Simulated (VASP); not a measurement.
# Si in VASP: notebook

Si is run at these levels: PBE, PBE+D3(BJ), revPBE; tasks: single point.

All numbers are computed with VASP 6.6.1; they aren't measurements. Logs are shortened: lines on timing, memory, paths and dates and some standing lists are left out, and cuts for length are marked.

## 1. The cell of the first run

Symmetry: Fd-3m, No. 227, cubic system. Conventional cell: a = 5.444 Å, b = 5.444 Å, c = 5.444 Å, α = 90.00°, β = 90.00°, γ = 90.00°. Si (site symmetry -43m) has 4 Si at 2.36 Å within 3.1 Å.

## 2. Single point, PBE

File INCAR:

```
SYSTEM = Si
PREC = Accurate
ENCUT = 520
EDIFF = 1E-6
ISMEAR = -1
SIGMA = 0.13605693122994
LREAL = .FALSE.
LASPH = .TRUE.
NELM = 100
ALGO = Normal
ISIF = 2
LWAVE = .FALSE.
LCHARG = .FALSE.
GGA = PE
NBANDS = 11
```

File KPOINTS:

```
Automatic mesh
0
G
  2 2 2
  0 0 0
```

File POSCAR:

```
Si
1.0
    0.0000000000      2.7218511865      2.7218511865
    2.7218511865      0.0000000000      2.7218511865
    2.7218511865      2.7218511865      0.0000000000
Si
2
Direct
    0.2500000000      0.2500000000      0.2500000000
    0.0000000000      0.0000000000      0.0000000000
```

Potentials or basis: VASP PAW PBE potentials, release 64 (Si).

Command:

```bash
$ cat potpaw_PBE.64/Si/POTCAR > POTCAR
$ mpirun -np 1 vasp_std > vasp.out
```

OUTCAR:

```text
SYSTEM = Si
   PREC = Accurate
   ENCUT = 520
   EDIFF = 1E-6
   ISMEAR = -1
   LREAL = .FALSE.
   LASPH = .TRUE.
   NELM = 100
   ISIF = 2
   GGA = PE

 ion  position               nearest neighbor table
   1  0.250  0.250  0.250-   2 2.36   2 2.36   2 2.36   2 2.36
   2  0.000  0.000  0.000-   1 2.36   1 2.36   1 2.36   1 2.36

  LATTYP: Found a face centered cubic cell.
 ALAT       =     5.4437023730

  Lattice vectors:

 A1 = (   0.0000000000,   2.7218511865,   2.7218511865)
 A2 = (   2.7218511865,   0.0000000000,   2.7218511865)
 A3 = (   2.7218511865,   2.7218511865,   0.0000000000)

Analysis of symmetry for initial positions (statically):
=====================================================================
 Subroutine PRICEL returns:
 Original cell was already a primitive cell.

 Routine SETGRP: Setting up the symmetry group for a
 face centered cubic supercell.

 Subroutine GETGRP returns: Found 48 space group operations
 (whereof 24 operations were pure point group operations)
 out of a pool of 48 trial point group operations.

The static configuration has the point symmetry T_d .
 The point group associated with its full space group is O_h .

Analysis of symmetry for dynamics (positions and initial velocities):
=====================================================================
 Subroutine PRICEL returns:
 Original cell was already a primitive cell.

 Routine SETGRP: Setting up the symmetry group for a
 face centered cubic supercell.

 Subroutine GETGRP returns: Found 48 space group operations
 (whereof 24 operations were pure point group operations)
 out of a pool of 48 trial point group operations.

The dynamic configuration has the point symmetry T_d .
 The point group associated with its full space group is O_h .

 Subroutine INISYM returns: Found 48 space group operations
 (whereof 24 operations are pure point group operations),
 and found     1 'primitive' translations

----------------------------------------------------------------------------------------

                                     Primitive cell

  volume of cell :      40.3295

  direct lattice vectors                    reciprocal lattice vectors
     0.000000000  2.721851186  2.721851186    -0.183698507  0.183698507  0.183698507
     2.721851186  0.000000000  2.721851186     0.183698507 -0.183698507  0.183698507
     2.721851186  2.721851186  0.000000000     0.183698507  0.183698507 -0.183698507

  length of vectors
     3.849278863  3.849278863  3.849278863     0.318175148  0.318175148  0.318175148

  position of ions in fractional coordinates (direct lattice)
     0.250000000  0.250000000  0.250000000
     0.000000000  0.000000000  0.000000000

  ion indices of the primitive-cell ions
   primitive index   ion index
                 1           1
                 2           2

----------------------------------------------------------------------------------------

 KPOINTS: Automatic mesh

Automatic generation of k-mesh.
 Grid dimensions read from file:
 generate k-points for:    2    2    2

 Generating k-lattice:

  Cartesian coordinates                     Fractional coordinates (reciprocal lattice)
    -0.091849254  0.091849254  0.091849254     0.500000000  0.000000000  0.000000000
     0.091849254 -0.091849254  0.091849254     0.000000000  0.500000000  0.000000000
     0.091849254  0.091849254 -0.091849254     0.000000000  0.000000000  0.500000000

  Length of vectors
     0.159087574  0.159087574  0.159087574

  Shift w.r.t. Gamma in fractional coordinates (k-lattice)
     0.000000000  0.000000000  0.000000000

 Subroutine IBZKPT returns following result:
 ===========================================

 Found      3 irreducible k-points:

 Following reciprocal coordinates:
            Coordinates               Weight
  0.000000  0.000000  0.000000      1.000000
  0.500000  0.000000  0.000000      4.000000
  0.500000  0.500000  0.000000      3.000000
   k-points           NKPTS =      3   k-points in BZ     NKDIM =      3   number of bands    NBANDS=     11
   number of dos      NEDOS =    301   number of ions     NIONS =      2
   total plane-waves  NPLWV =  27000
   dimension x,y,z NGX =    30 NGY =   30 NGZ =   30
   dimension x,y,z NGXF=    60 NGYF=   60 NGZF=   60
   ions per type =               2
   NGX,Y,Z   is equivalent  to a cutoff of  12.96, 12.96, 12.96 a.u.
   NGXF,Y,Z  is equivalent  to a cutoff of  25.91, 25.91, 25.91 a.u.
 SYSTEM =  Si
   PREC   = accura    normal or accurate (medium, high low for compatibility)
   ISTART =      0    job   : 0-new  1-cont  2-samecut
   ICHARG =      2    charge: 1-file 2-atom 10-const
   ISPIN  =      1    spin polarized calculation?
   LNONCOLLINEAR =      F non collinear calculations
   LSORBIT =      F    spin-orbit coupling
   LASPH  =      T    aspherical Exc in radial PAW
   ENCUT  =  520.0 eV  38.22 Ry    6.18 a.u.   7.16  7.16  7.16*2*pi/ulx,y,z
   NELM   =    100;   NELMIN=  2; NELMDL= -5     # of ELM steps
   EDIFF  = 0.1E-05   stopping-criterion for ELM
   LREAL  =      F    real-space projection
   EDIFFG = 0.1E-04   stopping-criterion for IOM
   NSW    =      0    number of steps for IOM
   IBRION =     -1    ionic relax: 0-MD 1-quasi-New 2-CG
   NFREE  =      0    steps in history (QN), initial steepest desc. (CG)
   ISIF   =      2    stress and relaxation
   ISYM   =      2    0-nonsym 1-usesym 2-fastsym
   POTIM  = 0.5000    time-step for ionic-motion
   TEBEG  =    0.0;   TEEND  =   0.0 temperature during run
   PSTRESS=    0.0 pullay stress
   NELECT =       8.0000    total number of electrons
   NUPDOWN=      -1.0000    fix difference up-down
   EMIN   =  10.00;   EMAX   =-10.00  energy-range for DOS
   EFERMI =   0.00;   METHOD = LEGACY
   ISMEAR =    -1;   SIGMA  =   0.14  broadening in eV -4-tet -1-fermi 0-gaus
   EFERMI_NEDOS =   21; number of points for ismear=-14 and -15
   IALGO  =     38    algorithm
   IMIX   =      4    mixing-type and parameters
     AMIX     =   0.40;   BMIX     =  1.00
     AMIX_MAG =   1.60;   BMIX_MAG =  1.00
  volume/ion in A,a.u.               =      20.16       136.08
  Fermi-wavevector in a.u.,A,eV,Ry     =   0.954766  1.804247 12.402783  0.911579
  Thomas-Fermi vector in A             =   2.083543
   LORBIT       =      0    0 simple, 1 ext, 2 COOP (PROOUT), +10 PAW based schemes
   GGA     = PE    functional components
   LHFCALC =     F    Hartree Fock is set to
   AEXX    =    0.0000 exact exchange contribution
   IVDW    =     0    specifies the selected vdW correction
   LEPSILON=     F    determine dielectric tensor
   LRPA    =     F    only Hartree local field effects (RPA)
 non-spin polarized calculation
  energy-cutoff  :      520.00
  volume of cell :       40.33
 maximum number of plane-waves:      1106
 NGX is ok and might be reduce to    30
   NGX = 15   NGY = 15   NGZ = 15

 number of electron       8.0000001 magnetization

 Free energy of the ion-electron system (eV)
  ---------------------------------------------------
  ext. energy  EPLUGINS =         0.00000000
  ---------------------------------------------------
  free energy    TOTEN  =        -8.33613802 eV

  energy without entropy =       -8.24840069  energy(sigma->0) =       -8.29226936

 E-fermi :   6.2581     XC(G=0):  -9.2347

 val. band max:        5.9969623300   @ k =   0.0000   0.0000   0.0000
 cond. band min:       6.6234037158   @ k =   0.5000   0.5000   0.0000
 fundamental gap:      0.6264413858
 Fermi energy:         6.2581450450

 k-point     1 :       0.0000    0.0000    0.0000
  band No.  band energies     occupation
      1      -5.9577      2.00000
      2       5.9970      1.74420
      3       5.9970      1.74420
      4       5.9970      1.74420
      5       8.4624      0.00000
      6       8.4624      0.00000
      7       8.4624      0.00000
      8       9.3053      0.00000
      9      13.5937      0.00000
     10      13.5937      0.00000
     11      13.9036      0.00000

 k-point     2 :       0.5000    0.0000    0.0000
  band No.  band energies     occupation
      1      -3.6272      2.00000
      2      -0.9923      2.00000
      3       4.7834      1.99996
      4       4.7834      1.99996
      5       7.4737      0.00026
      6       9.2288      0.00000
      7       9.2288      0.00000
      8      13.6290      0.00000
      9      16.4454      0.00000
     10      16.4454      0.00000
     11      17.2267      0.00000

 k-point     3 :       0.5000    0.5000    0.0000
  band No.  band energies     occupation
      1      -1.8205      2.00000
      2      -1.8205      2.00000
      3       3.1146      2.00000
      4       3.1146      2.00000
      5       6.6234      0.12778
      6       6.6234      0.12778
      7      16.0084      0.00000
      8      16.0084      0.00000
      9      16.9150      0.00000
     10      16.9150      0.00000
     11      18.3811      0.00000

------------------------ aborting loop because EDIFF is reached ----------------------------------------

  FORCE on cell =-STRESS in cart. coord.  units (eV):
  Direction    XX          YY          ZZ          XY          YZ          ZX
  --------------------------------------------------------------------------------------
  -------------------------------------------------------------------------------------
  Total        2.0551776      2.0551776      2.0551776      0.0000000      0.0000000     -0.0000000
  in kB       81.6463569     81.6463569     81.6463569      0.0000000      0.0000000     -0.0000000
  external PRESSURE =      81.6463569 kB  Pullay stress =       0.0000000 kB

 VOLUME and BASIS-vectors are now :
 -----------------------------------------------------------------------------
  energy-cutoff  :      520.00
  volume of cell :       40.33
      direct lattice vectors                 reciprocal lattice vectors
     0.000000000  2.721851186  2.721851186    -0.183698507  0.183698507  0.183698507
     2.721851186  0.000000000  2.721851186     0.183698507 -0.183698507  0.183698507
     2.721851186  2.721851186  0.000000000     0.183698507  0.183698507 -0.183698507

 POSITION                                       TOTAL-FORCE (eV/Angst)
 -----------------------------------------------------------------------------------
      1.36093      1.36093      1.36093         0.000000     -0.000000     -0.000000
      0.00000      0.00000      0.00000        -0.000000      0.000000      0.000000
 -----------------------------------------------------------------------------------
    total drift:                               -0.000000     -0.000000     -0.000000

  FREE ENERGIE OF THE ION-ELECTRON SYSTEM (eV)
  ---------------------------------------------------
  free  energy   TOTEN  =        -8.3361380230 eV

  energy  without entropy=       -8.2484006889  energy(sigma->0) =       -8.29226936
```

Wall time 5.8 s (1 thread of Intel Xeon 6975P-C, shared host); peak memory 0.15 GiB.

What came out:

- Free energy: -8.3361 eV
- Pressure: 8.2 GPa
- Band gap on the k mesh: 0.63 eV, indirect (least direct gap 2.47 eV)

Levels at points of the mesh, in eV from the valence-band top:
```csv
k point,band 1,band 2,band 3,band 4,band 5,band 6,band 7,band 8
"(0.00, 0.00, 0.00)",-11.95,0.00,0.00,0.00,2.47,2.47,2.47,3.31
"(0.50, 0.00, 0.00)",-9.62,-6.99,-1.21,-1.21,1.48,3.23,3.23,7.63
"(0.50, 0.50, 0.00)",-7.82,-7.82,-2.88,-2.88,0.63,0.63,10.01,10.01
```

Caveat: the k points lie up to 1.00 Å⁻¹ apart. A k mesh can miss the band edges.

## 3. Single point, PBE

File INCAR:

```
SYSTEM = Si
PREC = Accurate ; ENCUT = 520
EDIFF = 1E-6 ; ISMEAR = -1
SIGMA = 0.051703999572871064 ; LREAL = .False.
LASPH = .True. ; NELM = 60
ALGO = Normal ; ISIF = 2
LWAVE = .False. ; LCHARG = .True.
GGA = PE ; LELF = .True.
LVHAR = .True. ; NBANDS = 11
```

File KPOINTS:

```
Automatic mesh
0
Gamma
  2 2 2
  0 0 0
```

POSCAR, as its differences from that of step 2:

```diff
@@ -8,3 +8,3 @@
 Direct
-    0.2500000000      0.2500000000      0.2500000000
+    0.2408150746      0.2591849254      0.2591849254
     0.0000000000      0.0000000000      0.0000000000
```

Potentials or basis: VASP PAW PBE potentials, release 64 (Si).

Command:

```bash
$ cat potpaw_PBE.64/Si/POTCAR > POTCAR
$ mpirun -np 1 vasp_std > vasp.out
```

It took 10 s on 1 thread of Intel Xeon 6975P-C, shared host; peak memory 0.15 GiB.

It converged, with:

* Free energy: -8.2888 eV
* Pressure: 8.9 GPa
* Largest force: 0.727 eV/Å
* Band gap on the k mesh: 0.27 eV, indirect (least direct gap 2.08 eV)

Forces on the atoms (eV/Å):
```
Si  -0.727  0.000  0.000
Si   0.727  0.000  0.000
```

Stress tensor (GPa, compression positive):
```
 8.74  0.00  0.00
 0.00  8.99 -2.60
 0.00 -2.60  8.99
```

Levels at points of the mesh, in eV from the valence-band top:
```
           k point  band 2  band 3  band 4  band 5  band 6  band 7
(0.00, 0.00, 0.00)   -0.46   -0.22    0.00    2.08    2.21    2.36
(0.50, 0.00, 0.00)   -7.11   -1.60   -1.35    1.21    2.79    3.08
(0.00, 0.50, 0.00)   -7.34   -1.54   -1.31    1.27    2.87    3.17
(0.50, 0.50, 0.00)   -8.06   -3.12   -3.12    0.38    0.38    9.78
(0.00, 0.50, 0.50)   -7.90   -3.20   -3.05    0.27    0.50    9.73
```

Caveat: the k points lie up to 1.00 Å⁻¹ apart.

## 4. Single point, PBE+D3(BJ)

File INCAR:

```
  PREC = Accurate
  ENCUT = 520
  EDIFF = 1E-6
  ISMEAR = 0
  SIGMA = 0.1
  LREAL = F
  LASPH = T
  NELM = 80
  ALGO = Normal
  ISIF = 2
  LWAVE = F
  LCHARG = F
  GGA = PE
  IVDW = 12
  ISYM = 0
  NBANDS = 11
```

File KPOINTS:

```
Automatic mesh
0
Gamma
  1 5 3
```

POSCAR, as its differences from that of step 3:

```diff
@@ -8,3 +8,3 @@
 Direct
-    0.2408150746      0.2591849254      0.2591849254
+    0.2500000000      0.2500000000      0.2500000000
     0.0000000000      0.0000000000      0.0000000000
```

Command:

```bash
$ cat potpaw_PBE.64/Si/POTCAR > POTCAR
$ mpirun -np 1 vasp_std > vasp.out
```

It took 9 s on 1 thread of Intel Xeon 6975P-C, shared host; peak memory 0.16 GiB.

The run converged, but its numbers aren't listed here, since they failed a check.

Caveat: the k points lie up to 2.00 Å⁻¹ apart.

(Part 1 of 2 ends here.)
